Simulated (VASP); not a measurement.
# HoSiI4: single point with PBE

Crystal: HoSiI4.

```
Ho Si I
1.0
     4.70412    2.71593    3.35012
    -4.70412    2.71593    3.35012
     0.00000   -5.43185    3.35012
Ho Si I
1 1 4
Cartesian
  0.0000 0.0000 3.3323
  0.0000 0.0000 0.5800
  -2.1622 1.2483 4.9773
  0.0000 -2.4967 4.9773
  2.1622 1.2483 4.9773
  0.0000 0.0000 8.1963
```

The cell was built from a structure type or drawn by symmetry, and may not be a known phase.

| Property | Result |
| --- | --- |
| Program | VASP 6.6.1 |
| Task | single point |
| Functional | PBE |
| Potentials or basis | VASP PAW PBE potentials, release 64 (Ho_3, Si, I), 4f in core |
| Cutoff | 500 eV |
| k mesh | 3 × 3 × 3 |
| Occupations | gaussian, width 0.1 eV |
| Spin | no spin polarisation |

| Quantity | Value |
| --- | --- |
| Pressure | -0.2 GPa |
| Largest force | 0.075 eV/Å |
| Band gap on the k mesh | zero (an odd number of electrons rules out a gap without spin polarisation) |

Forces in eV/Å, atoms in the order of the input:
```
Ho   0.000  0.000  0.075
Si   0.000  0.000  0.009
I    0.022 -0.013 -0.033
I    0.000  0.026 -0.033
I   -0.022 -0.013 -0.033
I    0.000  0.000  0.014
```

Stress tensor (GPa, compression positive):
```
-0.23  0.00  0.00
 0.00 -0.23  0.00
 0.00  0.00 -0.10
```

Levels at points of the mesh, in eV from the Fermi level:
```csv
k point,band 17,band 18,band 19,band 20,band 21,band 22,band 23,band 24
"(0.00, 0.00, 0.00)",-2.90,-2.71,-2.71,-2.70,-0.46,-0.46,0.42,0.96
```

It took 44 s on 1 thread of Intel(R) Xeon(R) 6975P-C (Granite Rapids), with other jobs on the host, peak memory 0.33 GiB.

Caveat: spin-orbit coupling is left out, which moves the levels of the heavy elements; the 4f electrons are frozen in the core, so they carry no moment and show no levels; an odd number of electrons without spin polarisation forces a metal; a magnetic or distorted state may lie lower; the run has no spin polarisation. Spin polarisation is off, so any magnetic state and its effect on volume and gap are missing.
